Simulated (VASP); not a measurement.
Runs of VASP 6.6.1 on TiSb (zincblende type). The structure is that of space group F-43m (No. 216), or close to it. The cells are those of the table. 

| task | cell | cutoff (eV) | gap on the mesh (eV) | pressure (GPa) |
| --- | --- | --- | --- | --- |
| electric field gradients | a = 4.458 Å, angles 60.0°, 2 atoms | 400 | none | -1.1 |
| single point | a = 4.399 Å, angles 60.0°, 2 atoms | 500 | none | 1.1 |
| electric field gradients | a = 4.429 Å, angles 60.0°, 2 atoms | 400 | none | (a) |
| electric field gradients | a = 4.339 Å, angles 60.0°, 2 atoms | 400 | none | 3.5 |
| relaxation of cell and atoms | relaxed from a = 4.553 Å, angles 60.0°, 2 atoms | 500 | none | 0.0 |

Alike in all rows: level PBE; potentials or basis VASP PAW PBE potentials, release 64 (Ti_sv, Sb); no spin polarisation; k mesh 9 × 9 × 9; smearing fermi-dirac 0.05 eV.

**Question.** Estimate the missing entries.

**Answer.** (a) -0.1.

Caveats: spin-orbit coupling is left out, which moves the levels of the heavy elements; an odd number of electrons without spin polarisation forces a metal; a magnetic or distorted state may lie lower; the cell stands under pressure (at least some runs).

A k mesh can miss the band edges, and the runs leave out spin-orbit coupling on Sb.

A gap of «none» marks levels without a gap at the run's occupations.

Time and hardware: 5 timed runs behind this (inputs of 2 atoms) took 19 s to 2.4 min of wall time each (median 30 s), on one MPI rank of Intel Xeon (Emerald Rapids) or Intel Xeon 8481C. Of these: PBE single point, 23 s; PBE cell relaxation, 2.4 min. Launch command: `mpirun -np 1 vasp_std > vasp.out`. Each time covers all that its run computed. The hosts were shared with other jobs.
